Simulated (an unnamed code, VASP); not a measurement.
## Co: VASP beside the unnamed code

```
Co
1.0
     2.42788    0.00000    0.00000
    -1.21394    2.10261    0.00000
     0.00000    0.00000    3.91842
Co
2
Direct
  0.33333 0.66667 0.25000
  0.66667 0.33333 0.75000
```

Alike in both runs: functional LDA; k mesh 21 × 21 × 12; occupations fermi-dirac, width 0.1 eV; collinear spin.

The unnamed code relaxed the structure, and its values are those at the end. VASP's run is a single point on that final structure, the one shown.

|  | VASP | unnamed code |
| --- | --- | --- |
| version | VASP 6.6.1 | unnamed code |
| potentials or method | VASP PAW LDA potentials, release 64 (Co) | PAW with the unnamed code's default frozen-core files, scalar-relativistic |
| plane-wave cutoff (eV) | 520 | 420 |
| valence electrons in the cell | 18 | 34 |

```tsv
	VASP	unnamed code	unnamed code less VASP
pressure (GPa)	-1.6	0.0	+1.55
net moment per atom (μB)	1.43	1.48	+0.048
size of the moment on the site where the two differ most (μB)	1.43	1.52	+0.097
```

LDA's correlation is that of Perdew and Zunger in VASP and of Perdew and Wang (1992) in the unnamed code. Site moments also hang on the region over which each program counts them. VASP's potentials hold 18 valence electrons a cell and the unnamed code's 34, so a difference there can come from the potentials and not from the codes.

Run times:

|  | VASP | unnamed code |
| --- | --- | --- |
| wall time | not given | 42 s |
| run on | 1 core | 2 threads |
| processor | Intel Xeon 6975P-C (Granite Rapids) | Intel Xeon Platinum 8259CL (Skylake/Cascade Lake) |
| launch command | `mpirun -np 1 vasp_std > vasp.out` | `dft run input.yaml --threads 2 --pin off --max-ram 7168MiB --backend cpu --events-out ev --progress --plain --runs-dir out` |

Each run was timed once on a host shared with other jobs, which can slow it. The unnamed code's time covers its whole relaxation, of 4 steps. The unnamed code was a development build.
